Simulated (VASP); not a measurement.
# Hf7N (P6_3/mmc) in VASP: notebook, part 2 of 2

VASP 6.6.1.

**3. Single point, PBE**

File INCAR:

```
PREC = Accurate
ENCUT = 520
EDIFF = 1E-7
ISMEAR = 0
SIGMA = 0.1
LREAL = Auto
LASPH = T
NELM = 100
ALGO = Normal
ISIF = 2
LWAVE = F
LCHARG = F
GGA = PE
NBANDS = 89
```

File KPOINTS:

```
regular mesh
0
Gamma
  12 12 1
```

File POSCAR:

```
Hf7N
1.0
    3.2090078834      0.0000000000      0.0000000000
   -1.6045039417      2.7790823479      0.0000000000
    0.0000000000      0.0000000000     35.8101762156
Hf N
14 2
Direct
    0.3333333333      0.6666666667      0.1793962753
    0.6666666667      0.3333333333      0.2500000000
    0.3333333333      0.6666666667      0.3206037247
    0.6666666667      0.3333333333      0.9636415202
    0.3333333333      0.6666666667      0.0363584798
    0.3333333333      0.6666666667      0.8915028120
    0.6666666667      0.3333333333      0.1084971880
    0.3333333333      0.6666666667      0.4636415202
    0.6666666667      0.3333333333      0.5363584798
    0.6666666667      0.3333333333      0.3915028120
    0.3333333333      0.6666666667      0.6084971880
    0.6666666667      0.3333333333      0.6793962753
    0.3333333333      0.6666666667      0.7500000000
    0.6666666667      0.3333333333      0.8206037247
    0.0000000000      0.0000000000      0.0000000000
    0.0000000000      0.0000000000      0.5000000000
```

Potentials or basis: VASP PAW PBE potentials, release 64 (Hf_pv, N).

Command:

```
$ cat potpaw_PBE.64/Hf_pv/POTCAR potpaw_PBE.64/N/POTCAR > POTCAR
$ mpirun -np 1 vasp_std > vasp.out
```

OUTCAR:

```text
PREC = Accurate
   ENCUT = 520
   EDIFF = 1E-7
   ISMEAR = 0
   LREAL = Auto
   LASPH = T
   NELM = 100
   ISIF = 2
   GGA = PE

 ion  position               nearest neighbor table
   1  0.333  0.667  0.179-   2 3.13   2 3.13   2 3.13   7 3.14   7 3.14   7 3.14
   2  0.667  0.333  0.250-   1 3.13   3 3.13   1 3.13   3 3.13   1 3.13   3 3.13
   3  0.333  0.667  0.321-   2 3.13   2 3.13   2 3.13  10 3.14  10 3.14  10 3.14
   4  0.667  0.333  0.964-  15 2.26  15 2.26  15 2.26   6 3.18   6 3.18   6 3.18   5 3.20   5 3.20
                             5 3.20
   5  0.333  0.667  0.036-  15 2.26  15 2.26  15 2.26   7 3.18   7 3.18   7 3.18   4 3.20   4 3.20
                             4 3.20
   6  0.333  0.667  0.892-  14 3.14  14 3.14  14 3.14   4 3.18   4 3.18   4 3.18
   7  0.667  0.333  0.108-   1 3.14   1 3.14   1 3.14   5 3.18   5 3.18   5 3.18
   8  0.333  0.667  0.464-  16 2.26  16 2.26  16 2.26  10 3.18  10 3.18  10 3.18   9 3.20   9 3.20
                             9 3.20
   9  0.667  0.333  0.536-  16 2.26  16 2.26  16 2.26  11 3.18  11 3.18  11 3.18   8 3.20   8 3.20
                             8 3.20
  10  0.667  0.333  0.392-   3 3.14   3 3.14   3 3.14   8 3.18   8 3.18   8 3.18
  11  0.333  0.667  0.608-  12 3.14  12 3.14  12 3.14   9 3.18   9 3.18   9 3.18
  12  0.667  0.333  0.679-  13 3.13  13 3.13  13 3.13  11 3.14  11 3.14  11 3.14
  13  0.333  0.667  0.750-  12 3.13  14 3.13  12 3.13  14 3.13  12 3.13  14 3.13
  14  0.667  0.333  0.821-  13 3.13  13 3.13  13 3.13   6 3.14   6 3.14   6 3.14
  15  0.000  0.000  0.000-   4 2.26   5 2.26   5 2.26   4 2.26   4 2.26   5 2.26
  16  0.000  0.000  0.500-   8 2.26   9 2.26   8 2.26   9 2.26   9 2.26   8 2.26

  LATTYP: Found a hexagonal cell.
 ALAT       =     3.2090078834
 C/A-ratio  =    11.1592671370

  Lattice vectors:

 A1 = (   3.2090078834,   0.0000000000,   0.0000000000)
 A2 = (  -1.6045039417,   2.7790823479,   0.0000000000)
 A3 = (   0.0000000000,   0.0000000000,  35.8101762156)

Analysis of symmetry for initial positions (statically):
=====================================================================
 Subroutine PRICEL returns:
 Original cell was already a primitive cell.

 Routine SETGRP: Setting up the symmetry group for a
 hexagonal supercell.

 Subroutine GETGRP returns: Found 24 space group operations
 (whereof 12 operations were pure point group operations)
 out of a pool of 24 trial point group operations.

The static configuration has the point symmetry D_3d.
 The point group associated with its full space group is D_6h.

Analysis of symmetry for dynamics (positions and initial velocities):
=====================================================================
 Subroutine PRICEL returns:
 Original cell was already a primitive cell.

 Routine SETGRP: Setting up the symmetry group for a
 hexagonal supercell.

 Subroutine GETGRP returns: Found 24 space group operations
 (whereof 12 operations were pure point group operations)
 out of a pool of 24 trial point group operations.

The dynamic configuration has the point symmetry D_3d.
 The point group associated with its full space group is D_6h.

 Subroutine INISYM returns: Found 24 space group operations
 (whereof 12 operations are pure point group operations),
 and found     1 'primitive' translations

----------------------------------------------------------------------------------------

                                     Primitive cell

[... 95 lines left out ...]
   number of dos      NEDOS =    301   number of ions     NIONS =     16
   total plane-waves  NPLWV = 155520
   dimension x,y,z NGX =    24 NGY =   24 NGZ =  270
   dimension x,y,z NGXF=    48 NGYF=   48 NGZF=  540
   ions per type =              14   2
   NGX,Y,Z   is equivalent  to a cutoff of  12.43, 12.43, 12.53 a.u.
   NGXF,Y,Z  is equivalent  to a cutoff of  24.87, 24.87, 25.07 a.u.
 SYSTEM =  unknown system
   PREC   = accura    normal or accurate (medium, high low for compatibility)
   ISTART =      0    job   : 0-new  1-cont  2-samecut
   ICHARG =      2    charge: 1-file 2-atom 10-const
   ISPIN  =      1    spin polarized calculation?
   LNONCOLLINEAR =      F non collinear calculations
   LSORBIT =      F    spin-orbit coupling
   LASPH  =      T    aspherical Exc in radial PAW
   ENCUT  =  520.0 eV  38.22 Ry    6.18 a.u.   5.97  5.97 66.58*2*pi/ulx,y,z
   NELM   =    100;   NELMIN=  2; NELMDL= -5     # of ELM steps
   EDIFF  = 0.1E-06   stopping-criterion for ELM
   LREAL  =      T    real-space projection
   EDIFFG = 0.1E-05   stopping-criterion for IOM
   NSW    =      0    number of steps for IOM
   IBRION =     -1    ionic relax: 0-MD 1-quasi-New 2-CG
   NFREE  =      0    steps in history (QN), initial steepest desc. (CG)
   ISIF   =      2    stress and relaxation
   ISYM   =      2    0-nonsym 1-usesym 2-fastsym
   POTIM  = 0.5000    time-step for ionic-motion
   TEBEG  =    0.0;   TEEND  =   0.0 temperature during run
   PSTRESS=    0.0 pullay stress
   NELECT =     150.0000    total number of electrons
   NUPDOWN=      -1.0000    fix difference up-down
   EMIN   =  10.00;   EMAX   =-10.00  energy-range for DOS
   EFERMI =   0.00;   METHOD = LEGACY
   ISMEAR =     0;   SIGMA  =   0.10  broadening in eV -4-tet -1-fermi 0-gaus
   EFERMI_NEDOS =   21; number of points for ismear=-14 and -15
   IALGO  =     38    algorithm
   IMIX   =      4    mixing-type and parameters
     AMIX     =   0.40;   BMIX     =  1.00
     AMIX_MAG =   1.60;   BMIX_MAG =  1.00
  volume/ion in A,a.u.               =      19.96       134.70
  Fermi-wavevector in a.u.,A,eV,Ry     =   1.272562  2.404794 22.033474  1.619415
  Thomas-Fermi vector in A             =   2.405434
   LORBIT       =      0    0 simple, 1 ext, 2 COOP (PROOUT), +10 PAW based schemes
   GGA     = PE    functional components
   LHFCALC =     F    Hartree Fock is set to
   AEXX    =    0.0000 exact exchange contribution
   IVDW    =     0    specifies the selected vdW correction
   LEPSILON=     F    determine dielectric tensor
   LRPA    =     F    only Hartree local field effects (RPA)
 non-spin polarized calculation
 Gauss-broadening in eV      SIGMA  =   0.10
  energy-cutoff  :      520.00
  volume of cell :      319.36
 maximum number of plane-waves:      8682
 NGX is ok and might be reduce to    24

 number of electron     150.0000034 magnetization

 Free energy of the ion-electron system (eV)
  ---------------------------------------------------
  ext. energy  EPLUGINS =         0.00000000
  ---------------------------------------------------
  free energy    TOTEN  =      -162.82217364 eV

  energy without entropy =     -162.75295644  energy(sigma->0) =     -162.78756504

 E-fermi :   5.1669     XC(G=0): -11.4290

 val. band max:        5.1536191735   @ k =   0.3333   0.3333   0.0000
 cond. band min:       5.1759103706   @ k =   0.3333   0.0833   0.0000
 fundamental gap:      0.0222911971
 Fermi energy:         5.1669409722

 k-point     1 :       0.0000    0.0000    0.0000
  band No.  band energies     occupation
      1     -25.9705      2.00000
      2     -25.9630      2.00000
      3     -25.8664      2.00000
      4     -25.8363      2.00000
      5     -25.7125      2.00000
      6     -25.6356      2.00000
[... 1699 lines left out ...]
     86       5.4312      0.00019
     87       7.1590      0.00000
 [bands above 87 left out]

------------------------ aborting loop because EDIFF is reached ----------------------------------------

  FORCE on cell =-STRESS in cart. coord.  units (eV):
  Direction    XX          YY          ZZ          XY          YZ          ZX
  --------------------------------------------------------------------------------------
  -------------------------------------------------------------------------------------
  Total       -1.2790404     -1.2790404     -1.3227312     -0.0000000      0.0000000     -0.0000000
  in kB       -6.4167656     -6.4167656     -6.6359562     -0.0000000      0.0000000     -0.0000000
  external PRESSURE =      -6.4898291 kB  Pullay stress =       0.0000000 kB

 VOLUME and BASIS-vectors are now :
 -----------------------------------------------------------------------------
  energy-cutoff  :      520.00
  volume of cell :      319.36
      direct lattice vectors                 reciprocal lattice vectors
     3.209007883  0.000000000  0.000000000     0.311622793  0.179915504  0.000000000
    -1.604503942  2.779082348  0.000000000     0.000000000  0.359831007  0.000000000
     0.000000000  0.000000000 35.810176216     0.000000000  0.000000000  0.027925023

 POSITION                                       TOTAL-FORCE (eV/Angst)
 -----------------------------------------------------------------------------------
     -0.00000      1.85272      6.42421         0.000000      0.000000      0.002427
      1.60450      0.92636      8.95254        -0.000000      0.000000     -0.000000
     -0.00000      1.85272     11.48088         0.000000      0.000000     -0.002427
      1.60450      0.92636     34.50817         0.000000      0.000000      0.086268
     -0.00000      1.85272      1.30200         0.000000      0.000000     -0.086268
     -0.00000      1.85272     31.92487         0.000000      0.000000     -0.005562
[... 8 lines left out ...]
      0.00000      0.00000      0.00000         0.000000      0.000000     -0.000000
      0.00000      0.00000     17.90509         0.000000      0.000000     -0.000000
 -----------------------------------------------------------------------------------
    total drift:                                0.000000     -0.000000     -0.000000

  FREE ENERGIE OF THE ION-ELECTRON SYSTEM (eV)
  ---------------------------------------------------
  free  energy   TOTEN  =      -162.8221736432 eV

  energy  without entropy=     -162.7529564446  energy(sigma->0) =     -162.78756504
```

Wall time 42 min (1 thread of Intel Xeon Platinum 8488C (Sapphire Rapids), shared host); peak memory 0.62 GiB.

Results:

```yaml
Free_energy: -162.8222 eV
Pressure: -0.6 GPa
Largest_force: 0.086 eV/Å
Band_gap_on_the_k_mesh: zero (bands 75 and 76 overlap by 1.57 eV)
```

Forces on the atoms (eV/Å):
```
Hf   0.000  0.000  0.002
Hf   0.000  0.000  0.000
Hf   0.000  0.000 -0.002
Hf   0.000  0.000  0.086
Hf   0.000  0.000 -0.086
Hf   0.000  0.000 -0.006
Hf   0.000  0.000  0.006
Hf   0.000  0.000  0.086
Hf   0.000  0.000 -0.086
Hf   0.000  0.000 -0.006
Hf   0.000  0.000  0.006
Hf   0.000  0.000  0.002
Hf   0.000  0.000  0.000
Hf   0.000  0.000 -0.002
N    0.000  0.000  0.000
N    0.000  0.000  0.000
```

Levels at points of the mesh, in eV from the Fermi level:
```tsv
k point	band 72	band 73	band 74	band 75	band 76	band 77
(0.00, 0.00, 0.00)	0.91	0.91	0.93	0.93	1.02	1.03
(0.50, 0.00, 0.00)	-0.84	-0.84	-0.80	0.25	0.27	0.35
```

Caveat: spin-orbit coupling is left out, which moves the levels of the heavy elements.

The gap in the log of VASP goes by the Fermi energy; the results here count the filled bands.